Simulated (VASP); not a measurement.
Set up this calculation in VASP 6.6.1, as the native input.

```yaml
Task: single point
Functional: r2SCAN
Potentials_or_basis: VASP PAW PBE potentials, release 64 (Co, Ti_sv)
Cutoff: 520 eV
k_mesh: 9 × 9 × 9
Occupations: fermi-dirac, width 0.1 eV
Spin: no spin polarisation
Dipole_correction: no
Further_INCAR_settings: ALGO = Normal; EDIFF = 1e-07; NBANDS = 42
```

Crystal: Ti2Co.

```
CELL_PARAMETERS angstrom
0.00000 3.39656 3.39656
3.39656 0.00000 3.39656
3.39656 3.39656 0.00000
ATOMIC_POSITIONS crystal
Co 0.00000 0.00000 0.00000
Co 0.25000 0.25000 0.25000
Ti 0.62500 0.62500 0.62500
Ti 0.12500 0.62500 0.62500
Ti 0.62500 0.62500 0.12500
Ti 0.62500 0.12500 0.62500
```

These files were run (other wordings do the same):

POSCAR

```
Ti2Co
1.0
    0.0000000000      3.3965590000      3.3965590000
    3.3965590000      0.0000000000      3.3965590000
    3.3965590000      3.3965590000      0.0000000000
Co Ti
2 4
Direct
    0.0000000000      0.0000000000      0.0000000000
    0.2500000000      0.2500000000      0.2500000000
    0.6250000000      0.6250000000      0.6250000000
    0.1250000000      0.6250000000      0.6250000000
    0.6250000000      0.6250000000      0.1250000000
    0.6250000000      0.1250000000      0.6250000000
```

INCAR.step1

```
SYSTEM = Ti2Co
PREC = Accurate
ENCUT = 520
ISMEAR = -1
SIGMA = 0.1
LREAL = .FALSE.
LASPH = .TRUE.
NELM = 100
NBANDS = 42
GGA = PE
ALGO = Normal
EDIFF = 1E-4
LWAVE = .TRUE.
LCHARG = .FALSE.
```

INCAR.step2

```
SYSTEM = Ti2Co
PREC = Accurate
ENCUT = 520
EDIFF = 1E-7
ISMEAR = -1
SIGMA = 0.1
LREAL = .FALSE.
LASPH = .TRUE.
NELM = 100
ALGO = Normal
ISIF = 2
LWAVE = .FALSE.
LCHARG = .FALSE.
METAGGA = R2SCAN
LMIXTAU = .TRUE.
NBANDS = 42
ISTART = 1
```

KPOINTS

```
regular mesh
0
G
  9 9 9
  0 0 0
```

Potentials or basis: VASP PAW PBE potentials, release 64 (Co, Ti_sv).

Run with:

```bash
$ cat potpaw_PBE.64/Co/POTCAR potpaw_PBE.64/Ti_sv/POTCAR > POTCAR
$ cp INCAR.step1 INCAR
$ mpirun -np 1 vasp_std > vasp.out
$ cp INCAR.step2 INCAR
$ mpirun -np 1 vasp_std > vasp.out
```

Results of the run:

```yaml
Pressure: 15.6 GPa
Band_gap_on_the_k_mesh: zero (bands 33 and 34 overlap by 0.37 eV)
```

Caveat: the cell stands under pressure; the PAW data sets were made with another functional, which shifts forces and pressure a little; the run has no spin polarisation.

Wall time 11 min on 1 thread of AMD EPYC 7R13 Processor (Zen 3) (shared host), peak memory 0.24 GiB.
